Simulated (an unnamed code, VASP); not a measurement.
**Two plane-wave programs on SiO2**

File POSCAR:

```
SiO2
1.0
    4.1851888049      0.0000000000      0.0000000000
    0.0000000000      4.1851888049      0.0000000000
    0.0000000000      0.0000000000      2.6688398925
Si O
2 4
Direct
    0.0000000000      0.0000000000      0.0000000000
    0.5000000000      0.5000000000      0.5000000000
    0.3061010091      0.3061010091      0.0000000000
    0.1938989909      0.8061010091      0.5000000000
    0.8061010091      0.1938989909      0.5000000000
    0.6938989909      0.6938989909      0.0000000000
```

File INCAR.step1:

```
SYSTEM = SiO2
PREC = Accurate ; ENCUT = 520
EDIFF = 1E-5 ; ISMEAR = 0
SIGMA = 0.01 ; LREAL = .False.
LASPH = .True. ; NELM = 100
ALGO = Normal ; ISIF = 2
LWAVE = .True. ; NBANDS = 25
GGA = PE ; KPAR = 2
```

File INCAR.step2:

```
SYSTEM = SiO2
PREC = Accurate ; ENCUT = 520
EDIFF = 1E-7 ; ISMEAR = 0
SIGMA = 0.01 ; LREAL = .False.
LASPH = .True. ; NELM = 100
ALGO = Normal ; ISIF = 2
LWAVE = .False. ; LCHARG = .True.
METAGGA = R2SCAN ; LHFCALC = .True.
AEXX = 0.25 ; LMIXTAU = .True.
PRECFOCK = Fast ; LVHAR = .True.
NBANDS = 25 ; ISTART = 1
KPAR = 2
```

The input KPOINTS:

```
Automatic mesh
0
Gamma
  4 4 6
  0 0 0
```

Input for the unnamed code:

```yaml
crystal:
  lattice:
    - [4.1851888049, 0.0, 0.0]
    - [0.0, 4.1851888049, 0.0]
    - [0.0, 0.0, 2.6688398925]
  atoms:
    - { symbol: Si, position: [0.0, 0.0, 0.0] }
    - { symbol: Si, position: [0.5, 0.5, 0.5] }
    - { symbol: O, position: [0.3061010091, 0.3061010091, 0.0] }
    - { symbol: O, position: [0.1938989909, 0.8061010091, 0.5] }
    - { symbol: O, position: [0.8061010091, 0.1938989909, 0.5] }
    - { symbol: O, position: [0.6938989909, 0.6938989909, 0.0] }
kpoints:
  mp_grid: { grid: [4, 4, 6] }
  band_path:
    path:
      - [0.0, 0.0, 0.0]
      - [0.0, 0.5, 0.0]
      - [0.5, 0.5, 0.0]
      - [0.0, 0.0, 0.5]
      - [0.0, 0.5, 0.5]
      - [0.5, 0.5, 0.5]
    npoints: 1
hamiltonian:
  xc: r2scan0
scf:
  occupations: { method: fixed }
  n_extra_bands: 5
output:
  forces: true
  stress: true
  eigenvalues: true
```

Alike in both runs: task single point; functional r2SCAN0; k mesh 4 × 4 × 6; no spin polarisation.

```csv
,VASP,unnamed code
version,VASP 6.6.1,unnamed code
potentials or method,"VASP PAW PBE potentials, release 64 (Si, O)","plane waves, PAW"
plane-wave cutoff (eV),520,500
occupations,"gaussian, width 0.01 eV",fixed
valence electrons in the cell,32,32
```

The unnamed code gave:

```
gap on the k mesh at the Fermi level (eV)                     : 9.08
pressure (GPa)                                                : -7.4
traceless stress, the component that is largest in VASP (GPa) : -1.03
rms of the force components (eV/Å)                            : 0.047
```

What did VASP give for the same quantities?

gap on the k mesh at the Fermi level (eV): 9.08; pressure (GPa): -7.2; traceless stress, the component that is largest in VASP (GPa): -0.49; rms of the force components (eV/Å): 0.038.

VASP's potentials were made for PBE, not for r2SCAN0. Atom by atom the forces differ by 0.009 eV/Å (rms over components). The unnamed code's warnings: stress exchange threshold loose, stress scf threshold loose.

Time and hardware:

|  | unnamed code | VASP |
| --- | --- | --- |
| wall time | 40 s | not given |
| run on | 4 threads | 2 cores (one MPI rank each) |
| processor | Intel Xeon Platinum 8259CL (Skylake/Cascade Lake) | AMD EPYC 7R13 (Zen 3) |
| launch command | `dft run input.yaml --threads 4 --pin off --max-ram 7372MiB --backend cpu --events-out ev --progress --plain --runs-dir out` | `mpirun -np 2 vasp_std > vasp.out` |

Each time is that of a single run on a host shared with other jobs, which can slow it. A time includes anything else that the run computed. The unnamed code was a development build.
